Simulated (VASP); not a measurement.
# Ca3B2 (P2/m) in VASP: single point with PBE

Aim: the single point of Ca3B2 with PBE.

Program: VASP 6.6.1. These are calculated values, not measurements. Logs are shortened: lines on timing, memory, paths and dates and some standing lists are left out, and cuts for length are marked.

### 1 The cell of the first run

It takes space group P2/m (No. 10, monoclinic). Conventional cell: a = 5.342 Å, b = 3.642 Å, c = 7.045 Å, α = 90.00°, β = 99.54°, γ = 90.00°. Within 3.5 Å of Ca (site symmetry m) lie 3 B at 2.64 to 2.85 Å and 3 Ca at 3.20 to 3.34 Å. Within 3.8 Å of Ca (site symmetry 2/m) lie 2 B at 2.86 Å and 6 Ca at 3.30 to 3.64 Å. B (site symmetry m) has 1 B at 1.60 Å within 2.1 Å.

### 2 Single point, PBE

The input, INCAR:

```
SYSTEM = Ca3B2
ALGO     = Fast           ! electronic algorithm
EDIFF    = 1E-7           ! SCF threshold, eV
ENCUT    = 520            ! plane-wave cutoff, eV
GGA      = PE             ! functional
ISIF     = 2              ! what is computed and relaxed
ISMEAR   = 0              ! smearing method
LASPH    = .TRUE.         ! aspherical terms in the spheres
LCHARG   = .FALSE.        ! write CHGCAR
LREAL    = .FALSE.        ! projectors in reciprocal space
LWAVE    = .FALSE.        ! write WAVECAR
NBANDS   = 47             ! bands
NELM     = 100            ! most SCF steps
PREC     = Accurate       ! precision mode
SIGMA    = 0.2            ! smearing width, eV
```

The input, KPOINTS:

```
k-points
0
G
  6 4 2
  0 0 0
```

The input, POSCAR:

```
Ca3B2
1.0
    0.0000000000      3.6415606568      0.0000000000
   -1.1619955876      0.0000000000      6.9480186813
   10.6841560835      0.0000000000     -0.0084423062
Ca B
6 4
Direct
    0.0000000000      0.7159895256      0.4713419900
    0.0000000000      0.7159895256      0.9713419900
    0.0000000000      0.0000000000      0.2500000000
    1.0000000000      0.0000000000      0.7500000000
    0.0000000000      0.2840104744      0.0286580100
    0.0000000000      0.2840104744      0.5286580100
    0.0000000000      0.5879101388      0.2109260260
    1.0000000000      0.5879101388      0.7109260260
    0.0000000000      0.4120898612      0.2890739740
    0.0000000000      0.4120898612      0.7890739740
```

Potentials or basis: VASP PAW PBE potentials, release 64 (Ca_sv, B).

Launch:

```
$ cat potpaw_PBE.64/Ca_sv/POTCAR potpaw_PBE.64/B/POTCAR > POTCAR
$ mpirun -np 1 vasp_std > vasp.out
```

OUTCAR:

```text
SYSTEM = Ca3B2
   EDIFF = 1E-7
   ENCUT = 520
   GGA = PE
   ISIF = 2
   ISMEAR = 0
   LASPH = .TRUE.
   LREAL = .FALSE.
   NELM = 100
   PREC = Accurate

 ion  position               nearest neighbor table
   1  0.000  0.716  0.471-   9 2.64
   2  0.000  0.716  0.971-  10 2.64
   3  0.000  0.000  0.250-
   4  0.000  0.000  0.750-
   5  0.000  0.284  0.029-   7 2.64
   6  0.000  0.284  0.529-   8 2.64
   7  0.000  0.588  0.211-   9 1.60   5 2.64
   8  0.000  0.588  0.711-  10 1.60   6 2.64
   9  0.000  0.412  0.289-   7 1.60   1 2.64
  10  0.000  0.412  0.789-   8 1.60   2 2.64

  LATTYP: Found a simple monoclinic cell.
 ALAT       =     7.0445154085
 B/A-ratio  =     0.5169355798
 C/A-ratio  =     1.5166635033
 COS(beta)  =    -0.1657296884

  Lattice vectors:

 A1 = (  -1.1619955876,   0.0000000000,   6.9480186813)
 A2 = (   0.0000000000,  -3.6415606568,   0.0000000000)
 A3 = (  10.6841560835,   0.0000000000,  -0.0084423062)

Analysis of symmetry for initial positions (statically):
=====================================================================
 Subroutine PRICEL returns following result:

  LATTYP: Found a simple monoclinic cell.
 ALAT       =     5.3420797095
 B/A-ratio  =     0.6816747138
 C/A-ratio  =     1.3186840691
 COS(beta)  =    -0.1657296884

  Lattice vectors:

 A1 = (   5.3420780417,   0.0000000000,  -0.0042211531)
 A2 = (   0.0000000000,   3.6415606568,   0.0000000000)
 A3 = (  -1.1619955876,   0.0000000000,   6.9480186813)

   2 primitive cells build up your supercell.

 Routine SETGRP: Setting up the symmetry group for a
 simple monoclinic supercell.

 Subroutine GETGRP returns: Found  4 space group operations
 (whereof  4 operations were pure point group operations)
 out of a pool of  4 trial point group operations.

The static configuration has the point symmetry C_2h.

Analysis of symmetry for dynamics (positions and initial velocities):
=====================================================================
 Subroutine PRICEL returns following result:

  LATTYP: Found a simple monoclinic cell.
 ALAT       =     5.3420797095
 B/A-ratio  =     0.6816747138
 C/A-ratio  =     1.3186840691
 COS(beta)  =    -0.1657296884

  Lattice vectors:

 A1 = (   5.3420780417,   0.0000000000,  -0.0042211531)
 A2 = (   0.0000000000,   3.6415606568,   0.0000000000)
 A3 = (  -1.1619955876,   0.0000000000,   6.9480186813)

   2 primitive cells build up your supercell.

 Routine SETGRP: Setting up the symmetry group for a
 simple monoclinic supercell.

 Subroutine GETGRP returns: Found  4 space group operations
 (whereof  4 operations were pure point group operations)
 out of a pool of  4 trial point group operations.

The dynamic configuration has the point symmetry C_2h.

 Subroutine INISYM returns: Found  4 space group operations
 (whereof  4 operations are pure point group operations),
 and found     2 'primitive' translations

----------------------------------------------------------------------------------------

                                     Primitive cell

  volume of cell :     135.1454

  direct lattice vectors                    reciprocal lattice vectors
     5.342078042  0.000000000 -0.004221153     0.187217813  0.000000000  0.031310548
     0.000000000  3.641560657  0.000000000     0.000000000  0.274607536  0.000000000
    -1.161995588  0.000000000  6.948018681     0.000113741  0.000000000  0.143944945

  length of vectors
     5.342079709  3.641560657  7.044515409     0.189817965  0.274607536  0.143944990

  position of ions in fractional coordinates (direct lattice)
     0.942683980  0.000000000  0.715989526
     0.500000000  0.000000000  0.000000000
     0.057316020  0.000000000  0.284010474
     0.421852052  0.000000000  0.587910139
     0.578147948  0.000000000  0.412089861

  ion indices of the primitive-cell ions
   primitive index   ion index
                 1           1
                 2           3
                 3           6
                 4           8
                 5           9

----------------------------------------------------------------------------------------

 KPOINTS: k-points

Automatic generation of k-mesh.
 Grid dimensions read from file:
 generate k-points for:    6    4    2

 Generating k-lattice:

  Cartesian coordinates                     Fractional coordinates (reciprocal lattice)
     0.000000000  0.045767923  0.000000000     0.166666667  0.000000000  0.000000000
     0.000028435  0.000000000  0.035986236     0.000000000  0.250000000  0.000000000
     0.046804453  0.000000000  0.007827637     0.000000000  0.000000000  0.500000000

  Length of vectors
     0.045767923  0.035986247  0.047454491

  Shift w.r.t. Gamma in fractional coordinates (k-lattice)
     0.000000000  0.000000000  0.000000000

 Subroutine IBZKPT returns following result:
 ===========================================

 Found     24 irreducible k-points:

 Following reciprocal coordinates:
            Coordinates               Weight
  0.000000  0.000000  0.000000      1.000000
  0.166667  0.000000  0.000000      2.000000
  0.333333  0.000000  0.000000      2.000000
  0.500000  0.000000  0.000000      1.000000
  0.000000  0.250000  0.000000      2.000000
  0.166667  0.250000  0.000000      4.000000
[... 16 lines left out ...]
  0.333333  0.500000  0.500000      2.000000
  0.500000  0.500000  0.500000      1.000000
   k-points           NKPTS =     24   k-points in BZ     NKDIM =     24   number of bands    NBANDS=     47
   number of dos      NEDOS =    301   number of ions     NIONS =     10
   total plane-waves  NPLWV = 120960
   dimension x,y,z NGX =    28 NGY =   54 NGZ =   80
   dimension x,y,z NGXF=    56 NGYF=  108 NGZF=  160
   ions per type =               6   4
   NGX,Y,Z   is equivalent  to a cutoff of  12.78, 12.74, 12.45 a.u.
   NGXF,Y,Z  is equivalent  to a cutoff of  25.57, 25.49, 24.90 a.u.
 SYSTEM =  Ca3B2
   PREC   = accura    normal or accurate (medium, high low for compatibility)
   ISTART =      0    job   : 0-new  1-cont  2-samecut
   ICHARG =      2    charge: 1-file 2-atom 10-const
   ISPIN  =      1    spin polarized calculation?
   LNONCOLLINEAR =      F non collinear calculations
   LSORBIT =      F    spin-orbit coupling
   LASPH  =      T    aspherical Exc in radial PAW
   ENCUT  =  520.0 eV  38.22 Ry    6.18 a.u.   6.77 13.10 19.87*2*pi/ulx,y,z
   NELM   =    100;   NELMIN=  2; NELMDL= -5     # of ELM steps
   EDIFF  = 0.1E-06   stopping-criterion for ELM
   LREAL  =      F    real-space projection
   EDIFFG = 0.1E-05   stopping-criterion for IOM
   NSW    =      0    number of steps for IOM
   IBRION =     -1    ionic relax: 0-MD 1-quasi-New 2-CG
   NFREE  =      0    steps in history (QN), initial steepest desc. (CG)
   ISIF   =      2    stress and relaxation
   ISYM   =      2    0-nonsym 1-usesym 2-fastsym
   POTIM  = 0.5000    time-step for ionic-motion
   TEBEG  =    0.0;   TEEND  =   0.0 temperature during run
   PSTRESS=    0.0 pullay stress
   NELECT =      72.0000    total number of electrons
   NUPDOWN=      -1.0000    fix difference up-down
   EMIN   =  10.00;   EMAX   =-10.00  energy-range for DOS
   EFERMI =   0.00;   METHOD = LEGACY
   ISMEAR =     0;   SIGMA  =   0.20  broadening in eV -4-tet -1-fermi 0-gaus
   EFERMI_NEDOS =   21; number of points for ismear=-14 and -15
   IALGO  =     68    algorithm
   IMIX   =      4    mixing-type and parameters
     AMIX     =   0.40;   BMIX     =  1.00
     AMIX_MAG =   1.60;   BMIX_MAG =  1.00
  volume/ion in A,a.u.               =      27.03       182.40
  Fermi-wavevector in a.u.,A,eV,Ry     =   1.053356  1.990554 15.096467  1.109559
  Thomas-Fermi vector in A             =   2.188475
   LORBIT       =      0    0 simple, 1 ext, 2 COOP (PROOUT), +10 PAW based schemes
   GGA     = PE    functional components
   LHFCALC =     F    Hartree Fock is set to
   AEXX    =    0.0000 exact exchange contribution
   IVDW    =     0    specifies the selected vdW correction
   LEPSILON=     F    determine dielectric tensor
   LRPA    =     F    only Hartree local field effects (RPA)
 non-spin polarized calculation
 RMM-DIIS sequential band-by-band and
 Gauss-broadening in eV      SIGMA  =   0.20
  energy-cutoff  :      520.00
  volume of cell :      270.29
 maximum number of plane-waves:      7316
 NGX is ok and might be reduce to    28
   NGX = 13   NGY = 27   NGZ = 39

 number of electron      72.0000009 magnetization

 Free energy of the ion-electron system (eV)
  ---------------------------------------------------
  ext. energy  EPLUGINS =         0.00000000
  ---------------------------------------------------
  free energy    TOTEN  =       -31.54538134 eV

  energy without entropy =      -31.39528396  energy(sigma->0) =      -31.47033265

 E-fermi :   2.1190     XC(G=0):  -8.2886

 val. band max:        2.0998316689   @ k =   0.1667  -0.0000   0.5000
 cond. band min:       2.1224383379   @ k =   0.0000   0.2500   0.0000
 fundamental gap:      0.0226066690
 Fermi energy:         2.1190141313

 k-point     1 :       0.0000    0.0000    0.0000
  band No.  band energies     occupation
      1     -39.5798      2.00000
      2     -39.5777      2.00000
      3     -39.2684      2.00000
      4     -39.2663      2.00000
      5     -39.2389      2.00000
      6     -39.2388      2.00000
[... 39 lines left out ...]
     46       3.8959      0.00000
     47       4.1519      0.00000

 k-point     2 :       0.1667    0.0000    0.0000
  band No.  band energies     occupation
      1     -39.5768      2.00000
      2     -39.5748      2.00000
      3     -39.2654      2.00000
      4     -39.2633      2.00000
      5     -39.2360      2.00000
      6     -39.2360      2.00000
[... 1092 lines left out ...]
 k-point    24 :       0.5000    0.5000    0.5000
  band No.  band energies     occupation
      1     -39.5671      2.00000
      2     -39.5671      2.00000
      3     -39.2543      2.00000
      4     -39.2543      2.00000
      5     -39.2286      2.00000
      6     -39.2286      2.00000
[... 39 lines left out ...]
     46       4.2243      0.00000
     47       4.2506      0.00000

------------------------ aborting loop because EDIFF is reached ----------------------------------------

  FORCE on cell =-STRESS in cart. coord.  units (eV):
  Direction    XX          YY          ZZ          XY          YZ          ZX
  --------------------------------------------------------------------------------------
  -------------------------------------------------------------------------------------
  Total        0.4142819     -0.2069081      0.4842866      0.0000000      0.0000000      0.0895914
  in kB        2.4556992     -1.2264695      2.8706598      0.0000000      0.0000000      0.5310627
  external PRESSURE =       1.3666298 kB  Pullay stress =       0.0000000 kB

 VOLUME and BASIS-vectors are now :
 -----------------------------------------------------------------------------
  energy-cutoff  :      520.00
  volume of cell :      270.29
      direct lattice vectors                 reciprocal lattice vectors
     0.000000000  3.641560657  0.000000000     0.000000000  0.274607536  0.000000000
    -1.161995588  0.000000000  6.948018681     0.000113741  0.000000000  0.143944945
    10.684156083  0.000000000 -0.008442306     0.093608906  0.000000000  0.015655274

 POSITION                                       TOTAL-FORCE (eV/Angst)
 -----------------------------------------------------------------------------------
      4.20391      0.00000      4.97073         0.015396     -0.000000      0.026407
      9.54599      0.00000      4.96651         0.015396     -0.000000      0.026407
      2.67104      0.00000     -0.00211         0.000000     -0.000000     -0.000000
      8.01312      0.00000     -0.00633         0.000000     -0.000000     -0.000000
     -0.02383      0.00000      1.97307        -0.015396     -0.000000     -0.026407
      5.31825      0.00000      1.96885        -0.015396     -0.000000     -0.026407
      1.57042      0.00000      4.08303        -0.006331      0.000000      0.033561
      6.91250      0.00000      4.07881        -0.006331      0.000000      0.033561
      2.60966      0.00000      2.86077         0.006331      0.000000     -0.033561
      7.95174      0.00000      2.85655         0.006331      0.000000     -0.033561
 -----------------------------------------------------------------------------------
    total drift:                                0.000000     -0.000000      0.000000

  FREE ENERGIE OF THE ION-ELECTRON SYSTEM (eV)
  ---------------------------------------------------
  free  energy   TOTEN  =       -31.5453813450 eV

  energy  without entropy=      -31.3952839648  energy(sigma->0) =      -31.47033265
```

Wall time 14 min (1 thread of Intel Xeon Platinum 8259CL at 2.50GHz (Skylake/Cascade Lake), shared host); peak memory 0.47 GiB.

Results:

| Quantity | Value |
| --- | --- |
| Free energy | -31.5454 eV |
| Pressure | 0.1 GPa |
| Largest force | 0.034 eV/Å |
| Band gap on the k mesh | zero (bands 36 and 37 overlap by 0.67 eV) |

Forces in eV/Å, atoms in the order of the input:
```
Ca   0.015  0.000  0.026
Ca   0.015  0.000  0.026
Ca   0.000  0.000  0.000
Ca   0.000  0.000  0.000
Ca  -0.015  0.000 -0.026
Ca  -0.015  0.000 -0.026
B   -0.006  0.000  0.034
B   -0.006  0.000  0.034
B    0.006  0.000 -0.034
B    0.006  0.000 -0.034
```

Levels at points of the mesh, in eV from the Fermi level:
| k point | band 32 | band 33 | band 34 | band 35 | band 36 | band 37 | band 38 | band 39 | band 40 | band 41 |
| --- | --- | --- | --- | --- | --- | --- | --- | --- | --- | --- |
| (0.00, 0.00, 0.00) | -1.76 | -0.78 | -0.69 | -0.56 | -0.30 | 0.71 | 0.90 | 0.90 | 1.04 | 1.18 |
| (0.50, 0.00, 0.00) | -1.37 | -1.11 | -1.01 | -0.37 | -0.25 | -0.09 | 0.20 | 0.37 | 0.38 | 0.75 |
| (0.00, 0.50, 0.00) | -1.71 | -1.12 | -0.88 | -0.28 | 0.40 | 0.79 | 0.81 | 0.81 | 0.97 | 1.02 |
| (0.50, 0.50, 0.00) | -1.36 | -0.68 | -0.47 | -0.43 | -0.35 | -0.28 | 0.33 | 0.67 | 1.06 | 1.17 |
| (0.00, 0.00, 0.50) | -1.69 | -0.85 | -0.85 | -0.33 | -0.33 | 0.76 | 0.76 | 0.96 | 0.96 | 1.03 |
| (0.50, 0.00, 0.50) | -1.70 | -0.74 | -0.74 | -0.25 | -0.25 | 0.01 | 0.01 | 0.61 | 0.61 | 0.78 |
| (0.00, 0.50, 0.50) | -1.41 | -1.09 | -1.09 | 0.25 | 0.25 | 0.50 | 0.50 | 0.89 | 0.89 | 1.01 |
| (0.50, 0.50, 0.50) | -1.65 | -0.47 | -0.47 | -0.36 | -0.36 | 0.18 | 0.18 | 0.50 | 0.50 | 1.15 |
